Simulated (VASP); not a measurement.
# HfB in VASP: single point with PBE

Aim: the single point of HfB with PBE.

Everything below comes from runs of VASP 6.6.1. Logs are shortened: lines on timing, memory, paths and dates and some standing lists are left out, and cuts for length are marked.

### Step 1. The cell of the first run

The cell holds a sheet with vacuum, 2 atoms: a = 3.267 Å, b = 4.620 Å, c = 14.000 Å, α = 90.00°, β = 90.00°, γ = 90.00°.

### Step 2. Single point, PBE

The input, INCAR:

```
  PREC = Accurate
  ENCUT = 420
  EDIFF = 1E-6
  ISMEAR = 0
  SIGMA = 0.1
  LREAL = F
  LASPH = T
  NELM = 120
  ALGO = Normal
  ISIF = 2
  LWAVE = F
  LCHARG = T
  LDIPOL = T
  IDIPOL = 3
  DIPOL = 0.5 0.5 0.500
  GGA = PE
  LELF = T
  LVHAR = T
  LVACPOTAV = T
  NBANDS = 14
  GGA_COMPAT = F
  NELMDL = -8
```

The input, KPOINTS:

```
regular mesh
0
Gamma
  6 4 1
```

The input, POSCAR:

```
HfB
1.0
    3.2668330000      0.0000000000      0.0000000000
    0.0000000000      4.6200000000      0.0000000000
    0.0000000000      0.0000000000     14.0000000000
Hf B
1 1
Direct
    0.5000000000      0.5000000000      0.5000000000
    0.5000000000      0.0000000000      0.5000000000
```

Potentials or basis: VASP PAW PBE potentials, release 64 (Hf_pv, B).

On the command line:

```sh
$ cat potpaw_PBE.64/Hf_pv/POTCAR potpaw_PBE.64/B/POTCAR > POTCAR
$ mpirun -np 1 vasp_std > vasp.out
```

OUTCAR:

```text
PREC = Accurate
   ENCUT = 420
   EDIFF = 1E-6
   ISMEAR = 0
   LREAL = F
   LASPH = T
   NELM = 120
   ISIF = 2
   GGA = PE
   NELMDL = -8

 ion  position               nearest neighbor table
   1  0.500  0.500  0.500-   2 2.31   2 2.31
   2  0.500  0.000  0.500-   1 2.31   1 2.31

  LATTYP: Found a simple orthorhombic cell.
 ALAT       =     3.2668330000
 B/A-ratio  =     1.4142137048
 C/A-ratio  =     4.2854960753

  Lattice vectors:

 A1 = (   3.2668330000,   0.0000000000,   0.0000000000)
 A2 = (   0.0000000000,   4.6200000000,   0.0000000000)
 A3 = (   0.0000000000,   0.0000000000,  14.0000000000)

Analysis of symmetry for initial positions (statically):
=====================================================================
 Subroutine PRICEL returns:
 Original cell was already a primitive cell.

 Routine SETGRP: Setting up the symmetry group for a
 simple orthorhombic supercell.

 Subroutine GETGRP returns: Found  8 space group operations
 (whereof  8 operations were pure point group operations)
 out of a pool of  8 trial point group operations.

The static configuration has the point symmetry D_2h.

Analysis of symmetry for dynamics (positions and initial velocities):
=====================================================================
 Subroutine PRICEL returns:
 Original cell was already a primitive cell.

 Routine SETGRP: Setting up the symmetry group for a
 simple orthorhombic supercell.

 Subroutine GETGRP returns: Found  8 space group operations
 (whereof  8 operations were pure point group operations)
 out of a pool of  8 trial point group operations.

The dynamic configuration has the point symmetry D_2h.

 Subroutine INISYM returns: Found  8 space group operations
 (whereof  8 operations are pure point group operations),
 and found     1 'primitive' translations

----------------------------------------------------------------------------------------

                                     Primitive cell

  volume of cell :     211.2988

  direct lattice vectors                    reciprocal lattice vectors
     3.266833000  0.000000000  0.000000000     0.306106863  0.000000000  0.000000000
     0.000000000  4.620000000  0.000000000     0.000000000  0.216450216  0.000000000
     0.000000000  0.000000000 14.000000000     0.000000000  0.000000000  0.071428571

  length of vectors
     3.266833000  4.620000000 14.000000000     0.306106863  0.216450216  0.071428571

  position of ions in fractional coordinates (direct lattice)
     0.500000000  0.500000000  0.500000000
     0.500000000  0.000000000  0.500000000

  ion indices of the primitive-cell ions
   primitive index   ion index
                 1           1
                 2           2

----------------------------------------------------------------------------------------

 KPOINTS: regular mesh

Automatic generation of k-mesh.
 Grid dimensions read from file:
 generate k-points for:    6    4    1

 Generating k-lattice:

  Cartesian coordinates                     Fractional coordinates (reciprocal lattice)
     0.051017810  0.000000000  0.000000000     0.166666667  0.000000000  0.000000000
     0.000000000  0.054112554  0.000000000     0.000000000  0.250000000  0.000000000
     0.000000000  0.000000000  0.071428571     0.000000000  0.000000000  1.000000000

  Length of vectors
     0.051017810  0.054112554  0.071428571

  Shift w.r.t. Gamma in fractional coordinates (k-lattice)
     0.000000000  0.000000000  0.000000000

 Subroutine IBZKPT returns following result:
 ===========================================

 Found     12 irreducible k-points:

 Following reciprocal coordinates:
            Coordinates               Weight
  0.000000  0.000000  0.000000      1.000000
  0.166667  0.000000  0.000000      2.000000
  0.333333  0.000000  0.000000      2.000000
  0.500000  0.000000  0.000000      1.000000
  0.000000  0.250000  0.000000      2.000000
  0.166667  0.250000  0.000000      4.000000
  0.333333  0.250000  0.000000      4.000000
  0.500000  0.250000  0.000000      2.000000
  0.000000  0.500000  0.000000      1.000000
  0.166667  0.500000  0.000000      2.000000
  0.333333  0.500000  0.000000      2.000000
  0.500000  0.500000  0.000000      1.000000
   k-points           NKPTS =     12   k-points in BZ     NKDIM =     12   number of bands    NBANDS=     14
   number of dos      NEDOS =    301   number of ions     NIONS =      2
   total plane-waves  NPLWV =  73728
   dimension x,y,z NGX =    24 NGY =   32 NGZ =   96
   dimension x,y,z NGXF=    48 NGYF=   64 NGZF=  192
   ions per type =               1   1
   NGX,Y,Z   is equivalent  to a cutoff of  12.21, 11.51, 11.40 a.u.
   NGXF,Y,Z  is equivalent  to a cutoff of  24.43, 23.03, 22.80 a.u.
 SYSTEM =  unknown system
   PREC   = accura    normal or accurate (medium, high low for compatibility)
   ISTART =      0    job   : 0-new  1-cont  2-samecut
   ICHARG =      2    charge: 1-file 2-atom 10-const
   ISPIN  =      1    spin polarized calculation?
   LNONCOLLINEAR =      F non collinear calculations
   LSORBIT =      F    spin-orbit coupling
   LASPH  =      T    aspherical Exc in radial PAW
   ENCUT  =  420.0 eV  30.87 Ry    5.56 a.u.   5.46  7.72 23.39*2*pi/ulx,y,z
   NELM   =    120;   NELMIN=  2; NELMDL= -8     # of ELM steps
   EDIFF  = 0.1E-05   stopping-criterion for ELM
   LREAL  =      F    real-space projection
   EDIFFG = 0.1E-04   stopping-criterion for IOM
   NSW    =      0    number of steps for IOM
   IBRION =     -1    ionic relax: 0-MD 1-quasi-New 2-CG
   NFREE  =      0    steps in history (QN), initial steepest desc. (CG)
   ISIF   =      2    stress and relaxation
   ISYM   =      2    0-nonsym 1-usesym 2-fastsym
   POTIM  = 0.5000    time-step for ionic-motion
   TEBEG  =    0.0;   TEEND  =   0.0 temperature during run
   PSTRESS=    0.0 pullay stress
   NELECT =      13.0000    total number of electrons
   NUPDOWN=      -1.0000    fix difference up-down
   EMIN   =  10.00;   EMAX   =-10.00  energy-range for DOS
   EFERMI =   0.00;   METHOD = LEGACY
   ISMEAR =     0;   SIGMA  =   0.10  broadening in eV -4-tet -1-fermi 0-gaus
   EFERMI_NEDOS =   21; number of points for ismear=-14 and -15
   IALGO  =     38    algorithm
   IMIX   =      4    mixing-type and parameters
     AMIX     =   0.40;   BMIX     =  1.00
     AMIX_MAG =   1.60;   BMIX_MAG =  1.00
  volume/ion in A,a.u.               =     105.65       712.96
  Fermi-wavevector in a.u.,A,eV,Ry     =   0.646284  1.221300  5.682928  0.417683
  Thomas-Fermi vector in A             =   1.714217
   LORBIT       =      0    0 simple, 1 ext, 2 COOP (PROOUT), +10 PAW based schemes
   GGA     = PE    functional components
   LHFCALC =     F    Hartree Fock is set to
   AEXX    =    0.0000 exact exchange contribution
   IVDW    =     0    specifies the selected vdW correction
   LEPSILON=     F    determine dielectric tensor
   LRPA    =     F    only Hartree local field effects (RPA)
 non-spin polarized calculation
 Gauss-broadening in eV      SIGMA  =   0.10
  energy-cutoff  :      420.00
  volume of cell :      211.30
 maximum number of plane-waves:      4167
 NGX is ok and might be reduce to    24
   NGX = 11   NGY = 15   NGZ = 47

 number of electron      13.0000003 magnetization

 dipolmoment           0.000000      0.000000      0.000000 electrons x Angstroem

 Free energy of the ion-electron system (eV)
  ---------------------------------------------------
  ext. energy  EPLUGINS =         0.00000000
  ---------------------------------------------------
  free energy    TOTEN  =       -11.06716760 eV

  energy without entropy =      -11.04357275  energy(sigma->0) =      -11.05537017

 E-fermi :  -2.8930     XC(G=0):  -3.0962

 val. band max:       -2.9525987309   @ k =   0.5000   0.0000   0.0000
 cond. band min:      -2.8907754621   @ k =   0.1667   0.0000   0.0000
 fundamental gap:      0.0618232688
 Fermi energy:        -2.8929872366

 k-point     1 :       0.0000    0.0000    0.0000
  band No.  band energies     occupation
      1     -34.7186      2.00000
      2     -34.1028      2.00000
      3     -33.9176      2.00000
      4      -9.4380      2.00000
      5      -4.6376      2.00000
      6      -3.0148      1.91499
      7      -2.3868      0.00000
      8      -1.9932      0.00000
      9      -1.6103      0.00000
     10       0.0607      0.00000
     11       0.4606      0.00000
     12       1.0171      0.00000
     13       1.0411      0.00000
     14       1.1941      0.00000

 k-point     2 :       0.1667    0.0000    0.0000
  band No.  band energies     occupation
      1     -34.7117      2.00000
      2     -34.1763      2.00000
      3     -33.9103      2.00000
      4      -9.1581      2.00000
      5      -4.0583      2.00000
      6      -2.8908      0.97505
      7      -2.1358      0.00000
      8      -2.0137      0.00000
      9      -1.4767      0.00000
     10      -0.6750      0.00000
     11      -0.0628      0.00000
     12       0.2257      0.00000
     13       1.3997      0.00000
     14       1.4377      0.00000

 k-point     3 :       0.3333    0.0000    0.0000
  band No.  band energies     occupation
      1     -34.6979      2.00000
      2     -34.3203      2.00000
      3     -33.8957      2.00000
      4      -8.4996      2.00000
      5      -3.3252      2.00000
      6      -2.8255      0.33978
      7      -2.1765      0.00000
      8      -1.8191      0.00000
      9      -1.2831      0.00000
     10      -1.1866      0.00000
     11      -0.7135      0.00000
     12       0.0686      0.00000
     13       2.4302      0.00000
     14       2.4608      0.00000

 k-point     4 :       0.5000    0.0000    0.0000
  band No.  band energies     occupation
      1     -34.6909      2.00000
      2     -34.3909      2.00000
      3     -33.8884      2.00000
      4      -8.0767      2.00000
      5      -3.6514      2.00000
      6      -2.9526      1.60079
      7      -2.3361      0.00000
      8      -1.5926      0.00000
      9      -1.2577      0.00000
     10      -1.0276      0.00000
     11      -0.8779      0.00000
     12       1.9014      0.00000
     13       2.9874      0.00000
     14       3.8502      0.00000

 k-point     5 :       0.0000    0.2500    0.0000
  band No.  band energies     occupation
      1     -34.7183      2.00000
      2     -34.1026      2.00000
      3     -33.9187      2.00000
      4      -8.8729      2.00000
      5      -4.9436      2.00000
      6      -3.5795      2.00000
      7      -3.5256      2.00000
      8      -2.2965      0.00000
      9      -0.9754      0.00000
     10      -0.6599      0.00000
     11       0.0743      0.00000
[... 72 lines left out ...]
 k-point    10 :       0.1667    0.5000    0.0000
  band No.  band energies     occupation
      1     -34.7110      2.00000
      2     -34.1757      2.00000
      3     -33.9124      2.00000
      4      -7.5281      2.00000
      5      -5.9072      2.00000
      6      -3.7443      2.00000
      7      -3.6604      2.00000
      8      -2.1276      0.00000
      9      -1.9575      0.00000
     10      -1.4329      0.00000
     11       0.9547      0.00000
     12       2.4368      0.00000
     13       2.5752      0.00000
     14       3.0886      0.00000

 k-point    11 :       0.3333    0.5000    0.0000
  band No.  band energies     occupation
      1     -34.6972      2.00000
      2     -34.3196      2.00000
      3     -33.8974      2.00000
      4      -6.8943      2.00000
      5      -5.2090      2.00000
      6      -3.8027      2.00000
      7      -3.2950      2.00000
      8      -2.4287      0.00000
      9      -2.3266      0.00000
     10      -1.2638      0.00000
     11       2.1378      0.00000
     12       2.5514      0.00000
     13       2.7661      0.00000
     14       3.7345      0.00000

 k-point    12 :       0.5000    0.5000    0.0000
  band No.  band energies     occupation
      1     -34.6903      2.00000
      2     -34.3901      2.00000
      3     -33.8898      2.00000
      4      -6.2787      2.00000
      5      -4.9337      2.00000
      6      -4.8189      2.00000
      7      -3.0303      1.94777
      8      -2.8089      0.23451
      9      -1.5065      0.00000
     10      -0.4053      0.00000
     11       2.1289      0.00000
     12       3.0112      0.00000
     13       3.0311      0.00000
     14       3.3378      0.00000

------------------------ aborting loop because EDIFF is reached ----------------------------------------

  FORCE on cell =-STRESS in cart. coord.  units (eV):
  Direction    XX          YY          ZZ          XY          YZ          ZX
  --------------------------------------------------------------------------------------
  -------------------------------------------------------------------------------------
  Total       -3.4143866     -2.5790129     -0.0113494      0.0000000      0.0000000      0.0000000
  in kB      -25.8896592    -19.5554198     -0.0860574      0.0000000      0.0000000      0.0000000
  external PRESSURE =     -15.1770455 kB  Pullay stress =       0.0000000 kB

 VOLUME and BASIS-vectors are now :
 -----------------------------------------------------------------------------
  energy-cutoff  :      420.00
  volume of cell :      211.30
      direct lattice vectors                 reciprocal lattice vectors
     3.266833000  0.000000000  0.000000000     0.306106863  0.000000000  0.000000000
     0.000000000  4.620000000  0.000000000     0.000000000  0.216450216  0.000000000
     0.000000000  0.000000000 14.000000000     0.000000000  0.000000000  0.071428571

 POSITION                                       TOTAL-FORCE (eV/Angst)
 -----------------------------------------------------------------------------------
      1.63342      2.31000      7.00000         0.000000      0.000000      0.000000
      1.63342      0.00000      7.00000         0.000000      0.000000      0.000000
 -----------------------------------------------------------------------------------
    total drift:                                0.000000      0.000000     -0.000000

  FREE ENERGIE OF THE ION-ELECTRON SYSTEM (eV)
  ---------------------------------------------------
  free  energy   TOTEN  =       -11.0671675956 eV

  energy  without entropy=      -11.0435727473  energy(sigma->0) =      -11.05537017

 vacuum level on the upper side and lower side of the slab         1.434         1.434
```

Wall time 37 s (1 thread of Intel Xeon 8481C, shared host); peak memory 0.25 GiB.

Results:

```yaml
Free_energy: -11.0672 eV
Band_gap_on_the_k_mesh: zero (an odd number of electrons rules out a gap without spin polarisation)
```

Caveat: spin-orbit coupling is left out, which moves the levels of the heavy elements; an odd number of electrons without spin polarisation forces a metal; a magnetic or distorted state may lie lower.

The gap in the log of VASP goes by the Fermi energy; the results here count the filled bands.